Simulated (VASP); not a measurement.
The system is CrB.

```
Cr B
1.0
     1.46242   -3.91836    0.00000
     1.46242    3.91836    0.00000
     0.00000    0.00000    2.91417
Cr B
2 2
Cartesian
  1.4624 -2.7800 0.7285
  1.4624 2.7800 2.1856
  1.4624 -0.5061 0.7285
  1.4624 0.5061 2.1856
```

| Quantity | Value |
| --- | --- |
| Program | VASP 6.6.1 |
| Task | relaxation of cell and atoms |
| Functional | LDA |
| Potentials or basis | VASP PAW LDA potentials, release 64 (Cr_pv, B) |
| Cutoff | 500 eV |
| k mesh | 16 × 16 × 14 |
| Occupations | gaussian, width 0.1 eV |
| Spin | no spin polarisation |

At the start: pressure -14.9 GPa; volume 8.35 Å³/atom.

Where does the relaxation end?

Over 10 steps the energy falls by 19.1 meV/atom and the volume is 7.95 Å³/atom (-4.7 %); space group Cmcm (No. 63, to 0.1 Å) before and after.

The path:
```csv
step,energy change (eV),largest force (eV/Å),pressure (GPa),volume (Å³)
1,0.0000,0.0621,-14.93,33.40
2,0.0881,0.4857,26.59,29.78
3,-0.0752,0.1351,-0.32,31.87
4,-0.0752,0.1393,-0.01,31.84
5,-0.0765,0.0253,0.07,31.81
6,-0.0765,0.0101,0.06,31.81
7,-0.0766,0.0075,-0.07,31.82
8,-0.0766,0.0074,-0.08,31.82
9,-0.0766,0.0041,0.09,31.81
10,-0.0766,0.0041,0.03,31.81
```

Final structure:
```
Cr B
1.0
     1.43479   -3.86074    0.00000
     1.43479    3.86074    0.00000
     0.00000    0.00000    2.87164
Cr B
2 2
Direct
  0.85421 0.14579 0.25000
  0.14579 0.85421 0.75000
  0.56495 0.43505 0.25000
  0.43505 0.56495 0.75000
```

Caveat: the run has no spin polarisation.

Timing: the LDA cell relaxation behind this (4 atoms in its input) took 24 min of wall time on one MPI rank of Intel Xeon Platinum 8175M (Skylake/Cascade Lake). Command: `mpirun -np 1 vasp_std > vasp.out`. The host was shared with other jobs, which can slow a run.
